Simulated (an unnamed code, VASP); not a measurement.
## SiGe in VASP and in the unnamed code

```
Si Ge
1.0
     3.92056    0.00000    0.00000
    -1.96028    3.39531    0.00000
     0.00000    0.00000   18.67644
Si Ge
2 2
Cartesian
  0.0000 2.2635 5.0882
  -1.9603 3.3953 9.4464
  1.9603 1.1318 4.5000
  0.0000 2.2635 8.8582
```

Alike in both runs: task single point; functional PBE; dispersion D3(BJ); k mesh 9 × 9 × 1; occupations gaussian, width 0.1 eV; no spin polarisation.

|  | VASP | unnamed code |
| --- | --- | --- |
| version | VASP 6.6.1 | unnamed code |
| potentials or method | VASP PAW PBE potentials, release 64 (Si, Ge_d), cutoff 410 eV | scalar-relativistic, plane waves, PAW |
| valence electrons in the cell | 36 | 36 |

```tsv
	VASP	unnamed code	unnamed code less VASP
gap on the k mesh at the Fermi level (eV)	0.02	0.02	0.000
least direct gap on the mesh (eV)	0.02	0.02	0.000
rms of the force components (eV/Å)	0.127	0.130	+0.0032
```

Run times:

- unnamed code: 5.5 s of wall time on 1 thread of an Arm Neoverse V1, started by `dft run input.yaml --threads 1 --pin off --max-ram 3072MiB --backend cpu --events-out ev --progress --plain --runs-dir out`.

Each run was timed once on a host shared with other jobs, which can slow it. A time includes anything else that the run computed. The unnamed code was a development build.
